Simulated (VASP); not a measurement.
A run of VASP 6.6.1:

The input INCAR:

```
  PREC = Accurate
  ENCUT = 520
  EDIFF = 1E-6
  ISMEAR = 0
  SIGMA = 0.05
  LREAL = Auto
  LASPH = True
  NELM = 120
  ALGO = Normal
  ISIF = 2
  LWAVE = False
  LCHARG = False
  GGA = CA
  NBANDS = 93
  GGA_COMPAT = False
  NELMDL = -8
```

File KPOINTS:

```
Automatic mesh
0
Gamma
  1 1 1
```

Contents of POSCAR:

```
GeB16N16
1.0
   10.0400000000      0.0000000000      0.0000000000
   -5.0200000000      8.6948950000      0.0000000000
    0.0000000000      0.0000000000     13.0000000000
B N Ge
16 16 1
Direct
   -0.0010743234      0.0060639030      0.0746935385
   -0.0006678608      0.2566359916      0.0736091538
    0.0000968667      0.5067054864      0.0716884615
   -0.0001222774      0.7567042500      0.0722623077
    0.2495283486      0.0058413586      0.0760446154
    0.2464057175      0.2558787656      0.0825199231
    0.2490219459      0.5064018599      0.0750895385
    0.2499830961      0.7566699770      0.0733763077
    0.4997256438      0.0061823633      0.0782524615
    0.5046085709      0.2574201299      0.0947450000
    0.5008468046      0.5091987885      0.0797095385
    0.4999039808      0.7569884398      0.0759863846
    0.7495804462      0.0066443586      0.0764046923
    0.7508022759      0.2572830379      0.0741906923
    0.7510743421      0.5061172102      0.0746704615
    0.7498773687      0.7566796379      0.0761169231
    0.1649917475      0.0886438537      0.0761440000
    0.1652078403      0.3402808200      0.0751179231
    0.1668063065      0.5903313381      0.0729742308
    0.1664318669      0.8398191122      0.0721866923
    0.4155515187      0.0882157864      0.0812960000
    0.4152883129      0.3397276218      0.0844200769
    0.4162891060      0.5898961402      0.0768181538
    0.4165754775      0.8396441820      0.0752569231
    0.6663824735      0.0897320784      0.0775915385
    0.6701903840      0.3413911266      0.0756975385
    0.6662880828      0.5893775601      0.0783353077
    0.6662889568      0.8395785113      0.0765455385
    0.9159443855      0.0895716395      0.0752770769
    0.9171288515      0.3402577029      0.0715966923
    0.9173749320      0.5906420952      0.0716654615
    0.9158623226      0.8394790276      0.0739503846
    0.4027992355      0.2767944869      0.2434588462
```

Potentials or basis: VASP PAW LDA potentials, release 64 (B, N, Ge_d).

Command:

```sh
$ cat potpaw_LDA.64/B/POTCAR potpaw_LDA.64/N/POTCAR potpaw_LDA.64/Ge_d/POTCAR > POTCAR
$ mpirun -np 1 vasp_gam > vasp.out
```

Hardware: 1 thread of Intel(R) Xeon(R) Processor (Emerald Rapids), with other jobs on the host.

Q: Estimate the wall time of this run.

A: Run time: 4.4 min on 1 thread of Intel(R) Xeon(R) Processor (Emerald Rapids) (shared host), peak memory 0.76 GiB. Counts: scf iterations 30, k points 1.
